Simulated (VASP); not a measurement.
Here is a VASP 6.6.1 calculation.

The input POSCAR:

```
BAs
1.0
    0.0000000000      2.5832705719      2.4875938840
    2.5832705719      0.0000000000      2.4875938840
    2.5832705719      2.5832705719      0.0000000000
B As
1 1
Direct
    0.0000000000      0.0000000000      0.0000000000
    0.7500000000      0.7500000000      0.7500000000
```

The input INCAR.step1:

```
SYSTEM = BAs
ALGO = Normal ; EDIFF = 1E-4
ENCUT = 520 ; GGA = PE
ISMEAR = 0 ; LASPH = .True.
LCHARG = .False. ; LREAL = .False.
LWAVE = .True. ; NBANDS = 11
NELM = 80 ; PREC = Accurate
SIGMA = 0.05
```

The input INCAR.step2:

```
SYSTEM = BAs
ALGO = Normal ; EDIFF = 1E-6
ENCUT = 520 ; ISIF = 2
ISMEAR = 0 ; ISTART = 1
LASPH = .True. ; LCHARG = .True.
LELF = .True. ; LMIXTAU = .True.
LREAL = .False. ; LVHAR = .True.
LWAVE = .False. ; METAGGA = R2SCAN
NBANDS = 11 ; NELM = 80
PREC = Accurate ; SIGMA = 0.05
```

KPOINTS

```
k-points
0
Gamma
  10 10 10
  0 0 0
```

Potentials or basis: VASP PAW PBE potentials, release 64 (B, As).

Command:

```sh
$ cat potpaw_PBE.64/B/POTCAR potpaw_PBE.64/As/POTCAR > POTCAR
$ cp INCAR.step1 INCAR
$ mpirun -np 1 vasp_std > vasp.out
$ cp INCAR.step2 INCAR
$ mpirun -np 1 vasp_std > vasp.out
```

(1) What does it give for the band gap on the k mesh?

(2) Estimate the pressure.

## Answers

(1) 1.04 eV (least direct gap 2.44 eV).

(2) -18.2 GPa.

Caveat: the cell differs from its parent crystal (strain +0.080 along x and y, +0.040 along z); the stress differs along the axes, from -20 to -14 GPa; the PAW data sets were made with another functional, which shifts forces and pressure a little.

The r2SCAN single point behind this (2 atoms in its input) took 1.7 min on one MPI rank of AMD EPYC 7R13 (Zen 3). The host was shared, so the time is rough.
